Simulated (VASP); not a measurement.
# W8C8N (a cell with a defect) in VASP: single point with PBE+D3(BJ)

Aim: the single point of W8C8N (a cell with a defect) with PBE+D3(BJ).

All numbers are computed with VASP 6.6.1; they aren't measurements. Logs are shortened: lines on timing, memory, paths and dates and some standing lists are left out, and cuts for length are marked.

**1. The cell of the first run**

The cell holds a defect, 17 atoms: a = 5.720 Å, b = 4.953 Å, c = 5.611 Å, α = 90.00°, β = 90.00°, γ = 90.00°.

**2. Single point, PBE+D3(BJ)**

Contents of INCAR:

```
  ALGO = Normal
  EDIFF = 1E-6
  ENCUT = 520
  GGA = PE
  GGA_COMPAT = F
  ISIF = 2
  ISMEAR = -1
  IVDW = 12
  LASPH = T
  LCHARG = F
  LREAL = F
  LWAVE = F
  NBANDS = 88
  NELM = 120
  PREC = Accurate
  SIGMA = 0.15
```

Contents of KPOINTS:

```
k-points
0
Gamma
  2 2 2
```

Contents of POSCAR:

```
W8C8N
1.0
   -2.8598000000     -4.9533190000      0.0000000000
    4.2897000000     -2.4766590000      0.0000000000
    0.0000000000      0.0000000000      5.6110000000
W C N
8 8 1
Direct
    0.7543648893      0.5112088749      0.0239529496
    0.7521418116      0.4600963128      0.5090892889
    0.5145775377     -0.0034993491      0.0104972376
    0.4734219090      0.0161064819      0.4937622527
    0.2345098309      0.4824232964      0.0077704509
    0.2554768975      0.5266132437      0.5013366601
   -0.0016730251     -0.0098572201      0.0007307075
    0.0132569974      0.0229881719      0.5061486366
    0.4984627774      0.6606298461      0.2550169310
    0.4967252080      0.6545760193      0.7768846908
    0.2542201314      0.1816021474      0.2397433613
    0.2672782078      0.1678817210      0.7392443415
    0.0113218050      0.6851243905      0.2606843700
   -0.0087792568      0.6581796119      0.7695776154
    0.7471463369      0.1775156991      0.2410978435
    0.7542332689      0.1668546291      0.7718410266
    0.7496963957      0.8282587949      0.5205489218
```

Potentials or basis: VASP PAW PBE potentials, release 64 (W_sv, C, N).

Started as:

```
> cat potpaw_PBE.64/W_sv/POTCAR potpaw_PBE.64/C/POTCAR potpaw_PBE.64/N/POTCAR > POTCAR
> mpirun -np 1 vasp_std > vasp.out
```

OUTCAR:

```text
EDIFF = 1E-6
   ENCUT = 520
   GGA = PE
   ISIF = 2
   ISMEAR = -1
   IVDW = 12
   LASPH = T
   LREAL = F
   NELM = 120
   PREC = Accurate
 IVDW          = 12

 ion  position               nearest neighbor table
   1  0.754  0.511  0.024-  15 2.05   9 2.09  14 2.10  10 2.14  13 2.16  16 2.22   2 2.73   5 2.75
                             7 2.76   3 2.77   3 2.90   2 2.90   7 2.94   5 2.98
   2  0.752  0.460  0.509-  17 1.82  15 2.05  16 2.07  14 2.23   9 2.26  10 2.31  13 2.32   8 2.63
                             4 2.72   1 2.73   6 2.86   6 2.90   1 2.90   8 3.16   4 3.18
   3  0.515  0.997  0.010-  15 2.06  16 2.09  10 2.14   9 2.16  11 2.17  12 2.24   4 2.72   7 2.77
                             1 2.77   5 2.89   1 2.90   4 2.91   7 2.95   5 3.01
   4  0.473  0.016  0.494-  17 1.84  12 1.96  11 2.07   9 2.22  15 2.26  16 2.36  10 2.40   8 2.63
                             2 2.72   3 2.72   6 2.73   6 2.82   3 2.91   8 3.09   2 3.18
   5  0.235  0.482  0.008-  11 1.98  14 2.12  13 2.16  10 2.16  12 2.18   9 2.23   1 2.75   6 2.78
                             7 2.79   6 2.85   7 2.86   3 2.89   1 2.98   3 3.01
   6  0.255  0.527  0.501-   9 2.07  13 2.10  10 2.17  12 2.22  14 2.23  11 2.25   4 2.73   5 2.78
                             4 2.82   8 2.82   5 2.85   8 2.85   2 2.86   2 2.90
   7  0.998  0.990  0.001-  16 2.09  14 2.09  13 2.10  15 2.18  11 2.20  12 2.30   1 2.76   3 2.77
                             8 2.78   5 2.79   8 2.84   5 2.86   1 2.94   3 2.95
   8  0.013  0.023  0.506-  17 1.79  12 2.08  13 2.17  11 2.18  16 2.22  15 2.26  14 2.34   2 2.63
                             4 2.63   7 2.78   6 2.82   7 2.84   6 2.85   4 3.09   2 3.16
   9  0.498  0.661  0.255-   6 2.07   1 2.09   3 2.16   4 2.22   5 2.23   2 2.26
  10  0.497  0.655  0.777-   3 2.14   1 2.14   5 2.16   6 2.17   2 2.31   4 2.40
  11  0.254  0.182  0.240-   5 1.98   4 2.07   3 2.17   8 2.18   7 2.20   6 2.25
  12  0.267  0.168  0.739-   4 1.96   8 2.08   5 2.18   6 2.22   3 2.24   7 2.30
  13  0.011  0.685  0.261-   6 2.10   7 2.10   5 2.16   1 2.16   8 2.17   2 2.32
  14  0.991  0.658  0.770-   7 2.09   1 2.10   5 2.12   2 2.23   6 2.23   8 2.34
  15  0.747  0.178  0.241-   1 2.05   2 2.05   3 2.06   7 2.18   4 2.26   8 2.26
  16  0.754  0.167  0.772-   2 2.07   7 2.09   3 2.09   1 2.22   8 2.22   4 2.36
  17  0.750  0.828  0.521-   8 1.79   2 1.82   4 1.84

  LATTYP: Found a simple orthorhombic cell.
 ALAT       =     4.9533186746
 B/A-ratio  =     1.1327758960
 C/A-ratio  =     1.1547006084

  Lattice vectors:

 A1 = (   4.2897000000,  -2.4766590000,   0.0000000000)
 A2 = (   0.0000000000,   0.0000000000,   5.6110000000)
 A3 = (  -2.8598000000,  -4.9533190000,   0.0000000000)

Analysis of symmetry for initial positions (statically):
=====================================================================
 Subroutine PRICEL returns:
 Original cell was already a primitive cell.
[... 146 lines left out ...]
   NELECT =     149.0000    total number of electrons
   NUPDOWN=      -1.0000    fix difference up-down
   EMIN   =  10.00;   EMAX   =-10.00  energy-range for DOS
   EFERMI =   0.00;   METHOD = LEGACY
   ISMEAR =    -1;   SIGMA  =   0.15  broadening in eV -4-tet -1-fermi 0-gaus
   EFERMI_NEDOS =   21; number of points for ismear=-14 and -15
   IALGO  =     38    algorithm
   IMIX   =      4    mixing-type and parameters
     AMIX     =   0.40;   BMIX     =  1.00
     AMIX_MAG =   1.60;   BMIX_MAG =  1.00
  volume/ion in A,a.u.               =       9.35        63.10
  Fermi-wavevector in a.u.,A,eV,Ry     =   1.602149  3.027622 34.924534  2.566881
  Thomas-Fermi vector in A             =   2.699015
   LORBIT       =      0    0 simple, 1 ext, 2 COOP (PROOUT), +10 PAW based schemes
   GGA     = PE    functional components
   LHFCALC =     F    Hartree Fock is set to
   AEXX    =    0.0000 exact exchange contribution
   IVDW    =    12    specifies the selected vdW correction
   LEPSILON=     F    determine dielectric tensor
   LRPA    =     F    only Hartree local field effects (RPA)
 non-spin polarized calculation
  energy-cutoff  :      520.00
  volume of cell :      158.97
 maximum number of plane-waves:      4320
 NGX is ok and might be reduce to    48

 number of electron     149.0000005 magnetization

 Free energy of the ion-electron system (eV)
  ---------------------------------------------------
  ext. energy  EPLUGINS =         0.00000000
  ---------------------------------------------------
  free energy    TOTEN  =      -177.84021438 eV

  energy without entropy =     -177.51795114  energy(sigma->0) =     -177.67908276

 E-fermi :  12.6443     XC(G=0): -14.2162

 val. band max:       12.6062677766   @ k =   0.0000   0.0000   0.5000
 cond. band min:      12.6765300554   @ k =   0.5000  -0.0000   0.5000
 fundamental gap:      0.0702622788
 Fermi energy:        12.6443479314

 k-point     1 :       0.0000    0.0000    0.0000
  band No.  band energies     occupation
      1     -61.8104      2.00000
      2     -61.7406      2.00000
      3     -61.7091      2.00000
      4     -61.6875      2.00000
      5     -61.5870      2.00000
      6     -61.5337      2.00000
[... 701 lines left out ...]
     85      16.3011      0.00000
     86      16.5412      0.00000
 [bands above 86 left out]

------------------------ aborting loop because EDIFF is reached ----------------------------------------

 Edisp (eV)   -8.19851

 E8    (eV) :    -3.7149

  FORCE on cell =-STRESS in cart. coord.  units (eV):
  Direction    XX          YY          ZZ          XY          YZ          ZX
  --------------------------------------------------------------------------------------
  -------------------------------------------------------------------------------------
  Total      56.38305    52.24991    40.50218    -2.54189     1.65901    -1.08462
  in kB     568.27285   526.61586   408.21295   -25.61921    16.72080   -10.93169
  external pressure =      501.03 kB  Pullay stress =        0.00 kB

 VOLUME and BASIS-vectors are now :
 -----------------------------------------------------------------------------
  energy-cutoff  :      520.00
  volume of cell :      158.97
      direct lattice vectors                 reciprocal lattice vectors
    -2.859800000 -4.953319000  0.000000000    -0.087418687 -0.151413636  0.000000000
     4.289700000 -2.476659000  0.000000000     0.174837410 -0.100942424  0.000000000
     0.000000000  0.000000000  5.611000000     0.000000000  0.000000000  0.178221351

 POSITION                                       TOTAL-FORCE (eV/Angst)
 -----------------------------------------------------------------------------------
      0.03560     -5.00270      0.13440        -0.720776      1.386981     -2.780855
     -0.17730     -4.86510      2.85650         1.303455     -0.154402      0.925014
      2.80310     -5.01686      0.05890         1.688114      2.220002     -1.647855
     -1.28480     -2.38490      2.77050        -0.647425     -2.096298      0.836931
      1.39880     -2.35640      0.04360         1.414340     -4.177233     -1.478364
      1.52840     -2.56970      2.81300        -2.109842      2.102461      1.926933
[... 9 lines left out ...]
     -1.44120     -4.14920      4.33080         0.514925      0.048790     -0.222272
      1.40900     -5.76480      2.92080        -0.190386      1.727207     -0.112040
 -----------------------------------------------------------------------------------
    total drift:                               -0.000112     -0.000029     -0.000521

  FREE ENERGIE OF THE ION-ELECTRON SYSTEM (eV)
  ---------------------------------------------------
  free  energy   TOTEN  =      -186.0387222252 eV

  energy  without entropy=     -185.7164589815  energy(sigma->0) =     -185.87759060
```

stdout:

```text
POSCAR found type information on POSCAR W C N
 POSCAR found :  3 types and      17 ions
 scaLAPACK will be used
 -----------------------------------------------------------------------------
|                                                                             |
|                                                                             |
|     You have a (more or less) 'large supercell' and for larger cells it     |
|     might be more efficient to use real-space projection operators.         |
|     Therefore, try LREAL= Auto in the INCAR file.                           |
|     Mind: For very accurate calculation, you might also keep the            |
|     reciprocal projection scheme (i.e. LREAL=.FALSE.).                      |
|                                                                             |
 -----------------------------------------------------------------------------

 LDA part: xc-table for (Slater+PW92), standard interpolation
 POSCAR, INCAR and KPOINTS ok, starting setup
 FFT: planning ... GRIDC
 FFT: planning ... GRID_SOFT
 FFT: planning ... GRID
 WAVECAR not read
 entering main loop
```

Run time: 2.8 min. Hardware: 1 thread of Intel Xeon (Emerald Rapids), shared host; peak memory 0.32 GiB.

What came out:

- Free energy: -186.0387 eV
- Pressure: 50.1 GPa
- Largest force: 4.651 eV/Å
- Band gap on the k mesh: zero (an odd number of electrons rules out a gap without spin polarisation)
- Dispersion energy per atom: -0.482 eV

Forces on the atoms (eV/Å):
```
W   -0.721  1.387 -2.781
W    1.303 -0.154  0.925
W    1.688  2.220 -1.648
W   -0.647 -2.096  0.837
W    1.414 -4.177 -1.478
W   -2.110  2.102  1.927
W    0.936 -2.009  0.821
W   -0.410 -2.004 -0.445
C    0.513  0.536 -0.741
C    0.189  0.611 -0.531
C   -0.605  1.148  1.101
C    1.737  1.084  3.122
C   -1.049  0.910 -0.846
C   -1.081 -1.298 -0.720
C   -1.482 -0.034  0.792
C    0.515  0.049 -0.222
N   -0.190  1.727 -0.112
```

Caveat: the k points lie up to 0.63 Å⁻¹ apart, too coarse for converged energies and pressures of a metal; spin-orbit coupling is left out, which moves the levels of the heavy elements; an odd number of electrons without spin polarisation forces a metal; a magnetic or distorted state may lie lower.

The gap in the log of VASP goes by the Fermi energy; the results here count the filled bands.